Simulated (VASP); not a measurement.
# AlAs4 (P-43m) in VASP: relaxation of cell and atoms with PBE

Aim: the relaxation of cell and atoms of AlAs4 with PBE.

All numbers are computed with VASP 6.6.1; they aren't measurements. Logs are shortened: lines on timing, memory, paths and dates and some standing lists are left out, and cuts for length are marked.

**1. The cell of the first run**

The structure is cubic, space group P-43m (No. 215). Conventional cell: a = 4.730 Å, b = 4.730 Å, c = 4.730 Å, α = 90.00°, β = 90.00°, γ = 90.00°. Al (site symmetry -43m) has 4 As at 2.54 Å within 3.4 Å. Within 3.5 Å of As (site symmetry 3m) lie 1 Al at 2.54 Å and 9 As at 2.54 to 3.44 Å.

**2. Relaxation of cell and atoms, PBE**

Input file INCAR:

```
ALGO = Normal
EDIFF = 1E-7
EDIFFG = -0.08
ENCUT = 500
GGA = PE
GGA_COMPAT = F
IBRION = 2
ISIF = 3
ISMEAR = 0
LASPH = T
LCHARG = F
LREAL = F
LWAVE = F
NELM = 120
NELMIN = 4
NSW = 36
PREC = Accurate
SIGMA = 0.2
```

Input file KPOINTS:

```
k-points
0
Gamma
  4 4 4
```

Input file POSCAR:

```
AlAs4
1.0
    4.7300000000      0.0000000000      0.0000000000
    0.0000000000      4.7300000000      0.0000000000
    0.0000000000      0.0000000000      4.7300000000
Al As
1 4
Direct
    0.0000000000      0.0000000000      0.0000000000
    0.6900000000      0.3100000000      0.6900000000
    0.3100000000      0.6900000000      0.6900000000
    0.6900000000      0.6900000000      0.3100000000
    0.3100000000      0.3100000000      0.3100000000
```

Potentials or basis: VASP PAW PBE potentials, release 64 (Al, As).

Started as:

```
$ cat potpaw_PBE.64/Al/POTCAR potpaw_PBE.64/As/POTCAR > POTCAR
$ mpirun -np 1 vasp_std > vasp.out
```

OUTCAR:

```text
EDIFF = 1E-7
   EDIFFG = -0.08
   ENCUT = 500
   GGA = PE
   IBRION = 2
   ISIF = 3
   ISMEAR = 0
   LASPH = T
   LREAL = F
   NELM = 120
   NELMIN = 4
   NSW = 36
   PREC = Accurate

 ion  position               nearest neighbor table
   1  0.000  0.000  0.000-   2 2.54   3 2.54   4 2.54   5 2.54
   2  0.690  0.310  0.690-   1 2.54   3 2.54   4 2.54   5 2.54
   3  0.310  0.690  0.690-   1 2.54   2 2.54   4 2.54   5 2.54
   4  0.690  0.690  0.310-   1 2.54   2 2.54   3 2.54   5 2.54
   5  0.310  0.310  0.310-   1 2.54   2 2.54   3 2.54   4 2.54

  LATTYP: Found a simple cubic cell.
 ALAT       =     4.7300000000

  Lattice vectors:

 A1 = (   4.7300000000,   0.0000000000,   0.0000000000)
 A2 = (   0.0000000000,   4.7300000000,   0.0000000000)
 A3 = (   0.0000000000,   0.0000000000,   4.7300000000)

Analysis of symmetry for initial positions (statically):
=====================================================================
 Subroutine PRICEL returns:
 Original cell was already a primitive cell.

 Routine SETGRP: Setting up the symmetry group for a
 simple cubic supercell.

 Subroutine GETGRP returns: Found 24 space group operations
 (whereof 24 operations were pure point group operations)
 out of a pool of 48 trial point group operations.

The static configuration has the point symmetry T_d .

Analysis of symmetry for dynamics (positions and initial velocities):
=====================================================================
 Subroutine PRICEL returns:
 Original cell was already a primitive cell.

 Routine SETGRP: Setting up the symmetry group for a
 simple cubic supercell.

 Subroutine GETGRP returns: Found 24 space group operations
 (whereof 24 operations were pure point group operations)
 out of a pool of 48 trial point group operations.

The dynamic configuration has the point symmetry T_d .

 Subroutine INISYM returns: Found 24 space group operations
 (whereof 24 operations are pure point group operations),
 and found     1 'primitive' translations

----------------------------------------------------------------------------------------

                                     Primitive cell

  volume of cell :     105.8238

  direct lattice vectors                    reciprocal lattice vectors
     4.730000000  0.000000000  0.000000000     0.211416490  0.000000000  0.000000000
     0.000000000  4.730000000  0.000000000     0.000000000  0.211416490  0.000000000
     0.000000000  0.000000000  4.730000000     0.000000000  0.000000000  0.211416490

  length of vectors
     4.730000000  4.730000000  4.730000000     0.211416490  0.211416490  0.211416490

  position of ions in fractional coordinates (direct lattice)
     0.000000000  0.000000000  0.000000000
     0.690000000  0.310000000  0.690000000
     0.310000000  0.690000000  0.690000000
     0.690000000  0.690000000  0.310000000
     0.310000000  0.310000000  0.310000000

  ion indices of the primitive-cell ions
   primitive index   ion index
                 1           1
                 2           2
                 3           3
                 4           4
                 5           5

----------------------------------------------------------------------------------------

 KPOINTS: k-points

Automatic generation of k-mesh.
 Grid dimensions read from file:
 generate k-points for:    4    4    4

 Generating k-lattice:

  Cartesian coordinates                     Fractional coordinates (reciprocal lattice)
     0.052854123  0.000000000  0.000000000     0.250000000  0.000000000  0.000000000
     0.000000000  0.052854123  0.000000000     0.000000000  0.250000000  0.000000000
     0.000000000  0.000000000  0.052854123     0.000000000  0.000000000  0.250000000

  Length of vectors
     0.052854123  0.052854123  0.052854123

  Shift w.r.t. Gamma in fractional coordinates (k-lattice)
     0.000000000  0.000000000  0.000000000

 Subroutine IBZKPT returns following result:
 ===========================================

 Found     10 irreducible k-points:

 Following reciprocal coordinates:
            Coordinates               Weight
  0.000000  0.000000  0.000000      1.000000
  0.250000  0.000000  0.000000      6.000000
  0.500000  0.000000  0.000000      3.000000
  0.250000  0.250000  0.000000     12.000000
  0.500000  0.250000  0.000000     12.000000
  0.500000  0.500000  0.000000      3.000000
  0.250000  0.250000  0.250000      8.000000
  0.500000  0.250000  0.250000     12.000000
  0.500000  0.500000  0.250000      6.000000
  0.500000  0.500000  0.500000      1.000000
   k-points           NKPTS =     10   k-points in BZ     NKDIM =     10   number of bands    NBANDS=     15
   number of dos      NEDOS =    301   number of ions     NIONS =      5
   total plane-waves  NPLWV =  46656
   dimension x,y,z NGX =    36 NGY =   36 NGZ =   36
   dimension x,y,z NGXF=    72 NGYF=   72 NGZF=   72
   ions per type =               1   4
   NGX,Y,Z   is equivalent  to a cutoff of  12.65, 12.65, 12.65 a.u.
   NGXF,Y,Z  is equivalent  to a cutoff of  25.31, 25.31, 25.31 a.u.
 SYSTEM =  unknown system
   PREC   = accura    normal or accurate (medium, high low for compatibility)
   ISTART =      0    job   : 0-new  1-cont  2-samecut
   ICHARG =      2    charge: 1-file 2-atom 10-const
   ISPIN  =      1    spin polarized calculation?
   LNONCOLLINEAR =      F non collinear calculations
   LSORBIT =      F    spin-orbit coupling
   LASPH  =      T    aspherical Exc in radial PAW
   ENCUT  =  500.0 eV  36.75 Ry    6.06 a.u.   8.62  8.62  8.62*2*pi/ulx,y,z
   NELM   =    120;   NELMIN=  4; NELMDL= -5     # of ELM steps
   EDIFF  = 0.1E-06   stopping-criterion for ELM
   LREAL  =      F    real-space projection
   EDIFFG = -.8E-01   stopping-criterion for IOM
   NSW    =     36    number of steps for IOM
   IBRION =      2    ionic relax: 0-MD 1-quasi-New 2-CG
   NFREE  =      1    steps in history (QN), initial steepest desc. (CG)
   ISIF   =      3    stress and relaxation
   ISYM   =      2    0-nonsym 1-usesym 2-fastsym
   POTIM  = 0.5000    time-step for ionic-motion
   TEBEG  =    0.0;   TEEND  =   0.0 temperature during run
   PSTRESS=    0.0 pullay stress
   NELECT =      23.0000    total number of electrons
   NUPDOWN=      -1.0000    fix difference up-down
   EMIN   =  10.00;   EMAX   =-10.00  energy-range for DOS
   EFERMI =   0.00;   METHOD = LEGACY
   ISMEAR =     0;   SIGMA  =   0.20  broadening in eV -4-tet -1-fermi 0-gaus
   EFERMI_NEDOS =   21; number of points for ismear=-14 and -15
   IALGO  =     38    algorithm
   IMIX   =      4    mixing-type and parameters
     AMIX     =   0.40;   BMIX     =  1.00
     AMIX_MAG =   1.60;   BMIX_MAG =  1.00
  volume/ion in A,a.u.               =      21.16       142.83
  Fermi-wavevector in a.u.,A,eV,Ry     =   0.984290  1.860038 13.181683  0.968826
  Thomas-Fermi vector in A             =   2.115511
   LORBIT       =      0    0 simple, 1 ext, 2 COOP (PROOUT), +10 PAW based schemes
   GGA     = PE    functional components
   LHFCALC =     F    Hartree Fock is set to
   AEXX    =    0.0000 exact exchange contribution
   IVDW    =     0    specifies the selected vdW correction
   LEPSILON=     F    determine dielectric tensor
   LRPA    =     F    only Hartree local field effects (RPA)
 conjugate gradient relaxation of ions
 non-spin polarized calculation
 Gauss-broadening in eV      SIGMA  =   0.20
  energy-cutoff  :      500.00
  volume of cell :      105.82
 maximum number of plane-waves:      2730
 NGX is ok and might be reduce to    36

--------------------------------------- Ionic step        1  -------------------------------------------

 number of electron      23.0000003 magnetization

 Free energy of the ion-electron system (eV)
  ---------------------------------------------------
  ext. energy  EPLUGINS =         0.00000000
  ---------------------------------------------------
  free energy    TOTEN  =       -19.56766586 eV

  energy without entropy =      -19.47943133  energy(sigma->0) =      -19.52354859

 E-fermi :   5.6821     XC(G=0):  -9.9079

 val. band max:        5.6207770934   @ k =   0.5000   0.2500   0.0000
 cond. band min:       5.8036740351   @ k =   0.5000   0.5000   0.0000
 fundamental gap:      0.1828969417
 Fermi energy:         5.6821456124

 k-point     1 :       0.0000    0.0000    0.0000
  band No.  band energies     occupation
      1      -9.6331      2.00000
      2      -4.2564      2.00000
      3      -4.2564      2.00000
      4      -4.2564      2.00000
      5      -2.2410      2.00000
      6       0.9339      2.00000
      7       0.9339      2.00000
      8       3.0468      2.00000
      9       3.0468      2.00000
     10       3.0468      2.00000
     11       6.3566      0.00000
     12       6.3566      0.00000
     13       6.3566      0.00000
     14       6.3829      0.00000
     15       7.2258      0.00000

 k-point     2 :       0.2500    0.0000    0.0000
  band No.  band energies     occupation
      1      -9.4179      2.00000
      2      -5.3600      2.00000
      3      -4.1754      2.00000
      4      -4.1754      2.00000
      5      -1.3409      2.00000
      6       1.2192      2.00000
      7       1.8983      2.00000
      8       2.1338      2.00000
      9       2.4949      2.00000
     10       2.4949      2.00000
     11       5.0961      1.99997
     12       5.9405      0.06772
     13       6.0635      0.00700
     14       6.0635      0.00700
     15       8.0810      0.00000
[... 281 lines left out ...]
 POSITION                                       TOTAL-FORCE (eV/Angst)
 -----------------------------------------------------------------------------------
      0.00000      0.00000      0.00000         0.000000      0.000000     -0.000000
      3.36394      1.48086      3.36394         0.054841     -0.054841      0.054841
      1.48086      3.36394      3.36394        -0.054841      0.054841      0.054841
      3.36394      3.36394      1.48086         0.054841      0.054841     -0.054841
      1.48086      1.48086      1.48086        -0.054841     -0.054841     -0.054841
 -----------------------------------------------------------------------------------
    total drift:                               -0.000000     -0.000000      0.000000

  FREE ENERGIE OF THE ION-ELECTRON SYSTEM (eV)
  ---------------------------------------------------
  free  energy   TOTEN  =       -19.7783068304 eV

  energy  without entropy=      -19.6644809421  energy(sigma->0) =      -19.72139389

--------------------------------------- Ionic step        5  -------------------------------------------

 number of electron      23.0000005 magnetization

 Free energy of the ion-electron system (eV)
  ---------------------------------------------------
  ext. energy  EPLUGINS =         0.00000000
  ---------------------------------------------------
  free energy    TOTEN  =       -19.77987418 eV

  energy without entropy =      -19.66474251  energy(sigma->0) =      -19.72230835

 E-fermi :   4.8936     XC(G=0):  -9.6450

 val. band max:        4.8431733290   @ k =   0.5000   0.2500   0.0000
 cond. band min:       4.9329309469   @ k =   0.2500   0.2500   0.0000
 fundamental gap:      0.0897576179
 Fermi energy:         4.8935964736

 k-point     1 :       0.0000    0.0000    0.0000
  band No.  band energies     occupation
      1      -9.4424      2.00000
      2      -4.8866      2.00000
      3      -4.8866      2.00000
      4      -4.8866      2.00000
      5      -2.3983      2.00000
      6       0.6020      2.00000
      7       0.6020      2.00000
      8       2.6344      2.00000
      9       2.6344      2.00000
     10       2.6344      2.00000
     11       5.4904      0.00002
     12       5.4904      0.00002
     13       5.4904      0.00002
     14       5.8070      0.00000
     15       6.4720      0.00000

 k-point     2 :       0.2500    0.0000    0.0000
  band No.  band energies     occupation
      1      -9.2162      2.00000
      2      -5.8220      2.00000
      3      -4.8243      2.00000
      4      -4.8243      2.00000
      5      -1.5847      2.00000
      6       0.8834      2.00000
      7       1.4449      2.00000
      8       1.6588      2.00000
      9       2.1544      2.00000
     10       2.1544      2.00000
     11       4.3656      1.99981
     12       5.2290      0.01772
     13       5.2381      0.01485
     14       5.2381      0.01485
     15       7.0360      0.00000
[... 155 lines left out ...]
 VOLUME and BASIS-vectors are now :
 -----------------------------------------------------------------------------
  energy-cutoff  :      500.00
  volume of cell :      113.29
      direct lattice vectors                 reciprocal lattice vectors
     4.838655262  0.000000000  0.000000000     0.206668991 -0.000000000  0.000000000
     0.000000000  4.838655262  0.000000000    -0.000000000  0.206668991 -0.000000000
    -0.000000000  0.000000000  4.838655262    -0.000000000 -0.000000000  0.206668991

 POSITION                                       TOTAL-FORCE (eV/Angst)
 -----------------------------------------------------------------------------------
     -0.00000      0.00000      4.83866        -0.000000      0.000000     -0.000000
      3.36182      1.47683      3.36182         0.045243     -0.045243      0.045243
      1.47683      3.36182      3.36182        -0.045243      0.045243      0.045243
      3.36182      3.36182      1.47683         0.045243      0.045243     -0.045243
      1.47683      1.47683      1.47683        -0.045243     -0.045243     -0.045243
 -----------------------------------------------------------------------------------
    total drift:                                0.000000      0.000000      0.000000

  FREE ENERGIE OF THE ION-ELECTRON SYSTEM (eV)
  ---------------------------------------------------
  free  energy   TOTEN  =       -19.7798741849 eV

  energy  without entropy=      -19.6647425116  energy(sigma->0) =      -19.72230835

 reached required accuracy - stopping structural energy minimisation
```

Wall time 1.8 min (1 thread of Intel Xeon (Emerald Rapids), shared host); peak memory 0.2 GiB.

Results:

```yaml
Free_energy: -19.7799 eV
Relaxed_volume: 22.66 Å³/atom
Relaxed_cell: a = 4.839 Å, b = 4.839 Å, c = 4.839 Å, α = 90.00°, β = 90.00°, γ = 90.00°
Space_group_after_relaxing_to_0.1_Å: P-43m (No. 215)
Energy_gained_by_relaxing: 42.4 meV/atom
Ionic_steps: 5
Pressure_after_relaxing: -0.1 GPa
Largest_force_after_relaxing: 0.078 eV/Å
Band_gap_on_the_k_mesh: zero (an odd number of electrons rules out a gap without spin polarisation)
```

Forces in eV/Å, atoms in the order of the input:
```
Al   0.000  0.000  0.000
As   0.045 -0.045  0.045
As  -0.045  0.045  0.045
As   0.045  0.045 -0.045
As  -0.045 -0.045 -0.045
```

The path:
| step | energy change (eV) | largest force (eV/Å) | pressure (GPa) | volume (Å³) |
| --- | --- | --- | --- | --- |
| 1 | 0.0000 | 1.1260 | 5.93 | 105.82 |
| 2 | -0.1647 | 0.2364 | -2.51 | 118.29 |
| 3 | -0.2107 | 0.0802 | -0.24 | 113.88 |
| 4 | -0.2106 | 0.0950 | -0.14 | 113.72 |
| 5 | -0.2122 | 0.0784 | -0.05 | 113.29 |

Final structure:
```yaml
crystal:
  lattice:
    - [4.83866, 0.00000, 0.00000]
    - [0.00000, 4.83866, 0.00000]
    - [0.00000, 0.00000, 4.83866]
  atoms:
    - { symbol: Al, position: [0.00000, 0.00000, 0.00000] }
    - { symbol: As, position: [0.69478, 0.30522, 0.69478] }
    - { symbol: As, position: [0.30522, 0.69478, 0.69478] }
    - { symbol: As, position: [0.69478, 0.69478, 0.30522] }
    - { symbol: As, position: [0.30522, 0.30522, 0.30522] }
```

Caveat: an odd number of electrons without spin polarisation forces a metal; a magnetic or distorted state may lie lower; the relaxation stopped at a loose force limit of 0.08 eV/Å, so its end isn't a converged minimum.

The gap in the log of VASP goes by the Fermi energy; the results here count the filled bands.